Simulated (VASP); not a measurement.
A run of VASP 6.6.1 is set up as follows.

Contents of INCAR:

```
PREC = Accurate
ENCUT = 500
EDIFF = 1E-6
ISMEAR = 0
SIGMA = 0.05
LREAL = F
LASPH = T
NELM = 120
ALGO = Normal
ISIF = 2
LWAVE = F
LCHARG = T
GGA = PE
LELF = T
LVHAR = T
NBANDS = 14
GGA_COMPAT = F
```

The input KPOINTS:

```
Automatic mesh
0
Gamma
  14 14 14
```

POSCAR

```
Bi
1.0
    0.0000000000      2.5810144504      2.5810144504
    2.5810144504      0.0000000000      2.5810144504
    2.5810144504      2.5810144504      0.0000000000
Bi
1
Direct
    0.0000000000      0.0000000000      0.0000000000
```

Potentials or basis: VASP PAW PBE potentials, release 64 (Bi_d).

Launch:

```sh
$ cat potpaw_PBE.64/Bi_d/POTCAR > POTCAR
$ mpirun -np 1 vasp_std > vasp.out
```

Task: Estimate the pressure.

Result: -3.3 GPa.

Task: What does it give for the band gap on the k mesh?

Result: Zero (an odd number of electrons rules out a gap without spin polarisation).

Caveat: the cell stands under tension; spin-orbit coupling is left out, which moves the levels of the heavy elements.

Run time: the PBE single point behind this took 39 s of wall time on one MPI rank of Intel Xeon (Emerald Rapids). The host was shared with other jobs, which can slow a run.
